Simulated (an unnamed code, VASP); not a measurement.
## MgSe in VASP and in the unnamed code

```xyz
2
Lattice="0.0186 2.9797 2.9611 2.9797 0.0186 2.9611 2.9982 2.9982 0.0000" Properties=species:S:1:pos:R:3 pbc="T T T"
Mg    0.0000    0.0000    0.0071
Se    1.4991    1.4991    1.4734
```

Change from the starting cell: strained cell.

Alike in both runs: functional PBEsol; k mesh 6 × 6 × 6; occupations gaussian, width 0.02 eV; no spin polarisation.

The unnamed code relaxed the structure, and its values are those at the end. VASP's run is a single point on that final structure, the one shown.

```csv
,VASP,unnamed code
version,VASP 6.6.1,unnamed code
potentials or method,"VASP PAW PBE potentials, release 64 (Mg, Se), cutoff 600 eV","scalar-relativistic, plane waves, PAW"
valence electrons in the cell,8,26
```

The unnamed code gave:

```
gap on the k mesh at the Fermi level (eV) : 2.46
least direct gap on the mesh (eV)         : 2.46
pressure (GPa)                            : -0.2
```

**Question.** Estimate VASP's values.

**Answer.** gap on the k mesh at the Fermi level (eV): 2.47; least direct gap on the mesh (eV): 2.47; pressure (GPa): -0.2.

VASP's potentials were made for PBE, not for PBEsol, and the unnamed code warns of the same on its side. VASP's potentials hold 8 valence electrons a cell and the unnamed code's 26, so a difference there can come from the potentials and not from the codes. The unnamed code's warnings: stress scf threshold loose.

Time and hardware:

- unnamed code: 3 s of wall time on 4 threads of an Intel Xeon 6975P-C (Granite Rapids), started by `dft run input.yaml --threads 4 --pin off --max-ram 10240MiB --backend cpu --events-out ev --progress --plain --runs-dir out`.

Each time is that of a single run on a shared host, so it is rough. The unnamed code's time covers its whole relaxation, of 4 steps. The unnamed code was a development build.
